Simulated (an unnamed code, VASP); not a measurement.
# Two plane-wave programs on Ni

```
Ni
1.0
     0.00000    2.57841    2.57841
     2.57841    0.00000    2.57841
     2.57841    2.57841    0.00000
Ni
2
Direct
  0.12500 0.12500 0.12500
  0.87500 0.87500 0.87500
```

Alike in both runs: task single point; functional r2SCAN; k mesh 12 × 12 × 12; occupations fermi-dirac, width 0.05 eV; collinear spin.

|  | VASP | unnamed code |
| --- | --- | --- |
| version | VASP 6.6.1 | unnamed code |
| potentials or method | VASP PAW PBE potentials, release 64 (Ni) | plane waves (500 eV) with PAW, scalar-relativistic |
| plane-wave cutoff (eV) | 520 | 500 |
| valence electrons in the cell | 20 | 36 |

The unnamed code gave:

| Property | Result |
| --- | --- |
| pressure (GPa) | -6.3 |
| net moment per atom (μB) | 0.89 |
| size of the moment on the site where the two differ most (μB) | 0.97 |

**Question.** Which values does VASP return?

**Answer.** Pressure (GPa): -6.3; net moment per atom (μB): 0.87; size of the moment on the site where the two differ most (μB): 0.88.

VASP's potentials were made for PBE, not for r2SCAN. Site moments also hang on the region over which each program counts them. VASP's potentials hold 20 valence electrons a cell and the unnamed code's 36, so a difference there can come from the potentials and not from the codes. The unnamed code's warnings: stability check not made.

Time and hardware:

- unnamed code: 45 s of wall time on 1 thread of an Intel Xeon Platinum 8259CL (Skylake/Cascade Lake), started by `dft run input.yaml --threads 1 --pin off --max-ram 3584MiB --backend cpu --events-out ev --progress --plain --runs-dir out`.

Each time is that of a single run on a shared host, so it is rough. A time includes anything else that the run computed. The unnamed code was a development build. These times show the scale of the cost.
